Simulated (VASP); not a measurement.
Input of a VASP 6.6.1 run:

Contents of INCAR:

```
PREC = Accurate
ENCUT = 520
EDIFF = 1E-7
ISMEAR = 0
SIGMA = 0.013000000000000001
LREAL = False
LASPH = True
NELM = 60
ALGO = Normal
ISIF = 2
LWAVE = False
LCHARG = True
GGA = PE
LELF = True
LVHAR = True
NBANDS = 16
```

The input KPOINTS:

```
Automatic mesh
0
Gamma
  7 7 6
```

Contents of POSCAR:

```
Se
1.0
    4.3662000000      0.0000000000      0.0000000000
   -2.1831000000      3.7812401180      0.0000000000
    0.0000000000      0.0000000000      4.9536000000
Se
3
Direct
    0.7746000000      0.7746000000      0.0000000000
    0.0000000000      0.2254000000      0.6666666667
    0.2254000000      0.0000000000      0.3333333333
```

Potentials or basis: VASP PAW PBE potentials, release 64 (Se).

The run is started by

```console
$ cat potpaw_PBE.64/Se/POTCAR > POTCAR
$ mpirun -np 1 vasp_std > vasp.out
```

**Question.** Predict the band gap on the k mesh.

**Answer.** 1.21 eV (least direct gap 1.47 eV).

**Question.** What does it give for the pressure?

**Answer.** 2.9 GPa.

Stress tensor (GPa, compression positive):
```
2.30 0.00 0.00
0.00 2.30 0.00
0.00 0.00 4.13
```

A k mesh can miss the band edges. PBE gaps usually lie below the measured ones, often by a third to a half.

Cost: the PBE single point behind this (3 atoms in its input) took 17 s of wall time on one MPI rank of Intel Xeon 6975P-C (Granite Rapids). The host was shared, so the time is rough.
